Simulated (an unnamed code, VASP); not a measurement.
**Er: VASP beside the unnamed code**

```
Er
1.0
    -1.97794    1.97794    1.97794
     1.97794   -1.97794    1.97794
     1.97794    1.97794   -1.97794
Er
1
Cartesian
  0.0000 0.0000 0.0000
```

Alike in both runs: task single point; functional PBE; k mesh 9 × 9 × 9; occupations fermi-dirac, width 0.05 eV; no spin polarisation.

```csv
,VASP,unnamed code
version,VASP 6.6.1,unnamed code
potentials or method,"VASP PAW PBE potentials, release 64 (Er)",unnamed-code PAW
plane-wave cutoff (eV),690,420
valence electrons in the cell,22,22
```

```csv
,VASP,unnamed code,unnamed code less VASP
gap on the k mesh at the Fermi level (eV),none,none,-
pressure (GPa),1.7,1.9,+0.16
```

A gap of «none» marks a metal or a gap that the smearing closes. With one functional, cell and mesh, what is left measures potentials, basis and numerics.

Spin-orbit coupling is off throughout.

Cost of the runs:

- unnamed code: 0.58 s of wall time on 2 threads of an Intel Xeon 6975P-C (Granite Rapids), started by `dft run input.yaml --threads 2 --pin off --max-ram 5632MiB --backend cpu --events-out ev --progress --plain --runs-dir out`.

Each run was timed once on a host shared with other jobs, which can slow it. A time includes anything else that the run computed. The unnamed code was a development build. These times show the scale of the cost.
